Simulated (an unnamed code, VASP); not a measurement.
TaN in VASP and in the unnamed code

File POSCAR:

```
TaN
1.0
    2.9379988584      0.0000000000      0.0000000000
   -1.4689994292      2.5443816477      0.0000000000
    0.0000000000      0.0000000000      2.8830000000
Ta N
1 1
Direct
    0.3333333333      0.6666666667      0.5000000000
    0.0000000000      0.0000000000      0.0130072841
```

Contents of INCAR.step1:

```
  ALGO = Normal
  EDIFF = 1E-5
  ENCUT = 770
  GGA = PE
  GGA_COMPAT = False
  ISMEAR = 0
  LASPH = True
  LCHARG = False
  LREAL = False
  LWAVE = True
  NBANDS = 16
  NELM = 120
  PREC = Accurate
  SIGMA = 0.15
```

The input INCAR.step2:

```
  ALGO = Normal
  EDIFF = 1E-6
  ENCUT = 770
  GGA_COMPAT = False
  ISIF = 2
  ISMEAR = 0
  ISTART = 1
  LASPH = True
  LCHARG = True
  LELF = True
  LMIXTAU = True
  LREAL = False
  LVHAR = True
  LWAVE = False
  METAGGA = R2SCAN
  NBANDS = 16
  NELM = 120
  PREC = Accurate
  SIGMA = 0.15
```

KPOINTS

```
k-points
0
Gamma
  18 18 16
```

Input for the unnamed code:

```yaml
crystal:
  lattice:
    - [2.9379988584, 0.0, 0.0]
    - [-1.4689994292, 2.5443816477, 0.0]
    - [0.0, 0.0, 2.883]
  atoms:
    - { symbol: Ta, position: [0.3333333333, 0.6666666667, 0.5] }
    - { symbol: "N", position: [0.0, 0.0, 0.0130072841] }
basis:
  ecutwfc: 500
kpoints:
  mp_grid: { grid: [18, 18, 16] }
hamiltonian:
  xc: r2scan
scf:
  occupations: { method: gaussian, width: 0.15 }
output:
  forces: true
  stress: true
  eigenvalues: true
```

Change from the starting cell: all N atoms moved +0.037 Å, as atom 2 along Cartesian [0 0 1].

Alike in both runs: task single point; functional r2SCAN; k mesh 18 × 18 × 16; occupations gaussian, width 0.15 eV; no spin polarisation.

```csv
,VASP,unnamed code
version,VASP 6.6.1,unnamed code
potentials or method,"VASP PAW PBE potentials, release 64 (Ta_sv_GW, N)","scalar-relativistic, plane waves, PAW"
plane-wave cutoff (eV),770,500
valence electrons in the cell,18,18
```

The unnamed code gave:

```
gap on the k mesh at the Fermi level (eV)                     : none
pressure (GPa)                                                : 0.1
traceless stress, the component that is largest in VASP (GPa) : 0.60
rms of the force components (eV/Å)                            : 0.312
```

**Question.** What did VASP give for the same quantities?

**Answer.** gap on the k mesh at the Fermi level (eV): none; pressure (GPa): 0.1; traceless stress, the component that is largest in VASP (GPa): 0.69; rms of the force components (eV/Å): 0.315.

VASP's potentials were made for PBE, not for r2SCAN. Atom by atom the forces differ by 0.002 eV/Å (rms over components). A gap of «none» marks a metal or a gap that the smearing closes.

Neither program's run includes spin-orbit coupling.

Run times:

- unnamed code: 23 s of wall time on 1 thread of a virtual AMD Turin (Zen 5), started by `dft run input.yaml --threads 1 --pin off --max-ram 2560MiB --backend cpu --events-out ev --progress --plain --runs-dir out`.

Each time is that of a single run on a host shared with other jobs, which can slow it. A run may also have computed things that aren't shown. The unnamed code was a development build. These times show the scale of the cost.
